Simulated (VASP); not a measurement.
## Ga2AsP: single point with PBEsol

Ga2AsP:

```xyz
4
Lattice="0.0000 -2.8005 -2.8005 -2.8005 0.0000 -2.8005 2.8005 2.8005 -5.6009" Properties=species:S:1:pos:R:3 pbc="T T T"
Ga    0.0000    0.0000   -5.6009
Ga    0.0000    0.0000    0.0000
As   -1.4002   -1.4002   -7.0011
P     1.4002    1.4002   -7.0011
```

```
Program             : VASP 6.6.1
Task                : single point
Functional          : PBEsol
Potentials or basis : VASP PAW PBE potentials, release 64 (Ga_d, As, P)
Cutoff              : 500 eV
k mesh              : 6 × 6 × 6
Occupations         : gaussian, width 0.1 eV
Spin                : no spin polarisation
```

```
Pressure               : -1.9 GPa
Largest force          : 0.606 eV/Å
Band gap on the k mesh : 0.87 eV
```

Forces on the atoms (eV/Å):
```
Ga   0.346  0.346 -0.346
Ga  -0.350 -0.350  0.350
As   0.027  0.027 -0.027
P   -0.023 -0.023  0.023
```

Stress tensor (GPa, compression positive):
```
-1.87 -0.07  0.07
-0.07 -1.87  0.07
 0.07  0.07 -1.87
```

Levels at points of the mesh, in eV from the valence-band top:
```
           k point  band 16  band 17  band 18  band 19  band 20  band 21
(0.00, 0.00, 0.00)    -0.02     0.00     0.00     0.87     1.17     3.74
(0.50, 0.00, 0.00)    -3.18    -2.02    -1.98     2.17     2.28     4.63
(0.50, 0.50, 0.00)    -2.63    -1.12    -1.11     1.16     1.47     1.65
(0.00, 0.00, 0.50)    -0.77    -0.56    -0.56     1.59     1.65     4.48
```

Wall time 72 s on 1 thread of Intel Xeon 8481C (shared host), peak memory 0.24 GiB.

Caveat: the PAW data sets were made with another functional, which shifts forces and pressure a little. A k mesh can miss the band edges.
